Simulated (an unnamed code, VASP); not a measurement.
## One calculation of La2O3, two programs

POSCAR

```
La2O3
1.0
    3.9350930321      0.0000000000      0.0000000000
   -1.9675465161      3.4078905321      0.0000000000
    0.0000000000      0.0000000000      6.1262265997
La O
2 3
Direct
    0.3333333333      0.6666666667      0.2461581718
    0.6666666667      0.3333333333      0.7538418282
    0.0000000000      0.0000000000      0.0000000000
    0.3333333333      0.6666666667      0.6461107821
    0.6666666667      0.3333333333      0.3538892179
```

INCAR.step1

```
PREC = Accurate ; ENCUT = 520
ISMEAR = 0 ; SIGMA = 0.01
LREAL = F ; LASPH = T
NELM = 80 ; NBANDS = 28
GGA = PE ; ALGO = Normal
EDIFF = 1E-4 ; LWAVE = T
LCHARG = F
```

Contents of INCAR.step2:

```
PREC = Accurate ; ENCUT = 520
EDIFF = 1E-6 ; ISMEAR = 0
SIGMA = 0.01 ; LREAL = F
LASPH = T ; NELM = 80
ALGO = Normal ; ISIF = 2
LWAVE = F ; LCHARG = F
METAGGA = R2SCAN ; LMIXTAU = T
NBANDS = 28 ; ISTART = 1
```

KPOINTS

```
regular mesh
0
Gamma
  6 6 4
```

Input for the unnamed code:

```yaml
crystal:
  lattice:
    - [3.9350930321, 0.0, 0.0]
    - [-1.9675465161, 3.4078905321, 0.0]
    - [0.0, 0.0, 6.1262265997]
  atoms:
    - { symbol: La, position: [0.3333333333, 0.6666666667, 0.2461581718] }
    - { symbol: La, position: [0.6666666667, 0.3333333333, 0.7538418282] }
    - { symbol: O, position: [0.0, 0.0, 0.0] }
    - { symbol: O, position: [0.3333333333, 0.6666666667, 0.6461107821] }
    - { symbol: O, position: [0.6666666667, 0.3333333333, 0.3538892179] }
kpoints:
  mp_grid: { grid: [6, 6, 4] }
hamiltonian:
  xc: r2scan
scf:
  occupations: { method: fixed }
  n_extra_bands: 5
output:
  forces: true
  stress: true
  eigenvalues: true
```

Alike in both runs: task single point; functional r2SCAN; k mesh 6 × 6 × 4; no spin polarisation.

|  | VASP | unnamed code |
| --- | --- | --- |
| version | VASP 6.6.1 | unnamed code |
| potentials or method | VASP PAW PBE potentials, release 64 (La, O) | plane waves, PAW |
| plane-wave cutoff (eV) | 520 | 500 |
| occupations | gaussian, width 0.01 eV | fixed |
| valence electrons in the cell | 40 | 40 |

VASP gave:

| Quantity | Value |
| --- | --- |
| gap on the k mesh at the Fermi level (eV) | 4.24 |
| pressure (GPa) | -0.5 |
| traceless stress, the component that is largest in VASP (GPa) | 0.07 |
| rms of the force components (eV/Å) | 0.008 |

**Question.** Which values does the unnamed code return?

**Answer.** gap on the k mesh at the Fermi level (eV): 4.23; pressure (GPa): 0.0; traceless stress, the component that is largest in VASP (GPa): 0.00; rms of the force components (eV/Å): 0.001.

VASP's potentials were made for PBE, not for r2SCAN. Atom by atom the forces differ by 0.010 eV/Å (rms over components).

Neither program's run includes spin-orbit coupling.

Run times:

- unnamed code: 4.4 s of wall time on 2 threads of an Arm Neoverse V2, started by `dft run input.yaml --threads 2 --pin off --max-ram 3686MiB --backend cpu --events-out ev --progress --plain --runs-dir out`.

Each time is that of a single run on a host shared with other jobs, which can slow it. A time includes anything else that the run computed. The unnamed code was a development build. These times show the scale of the cost.
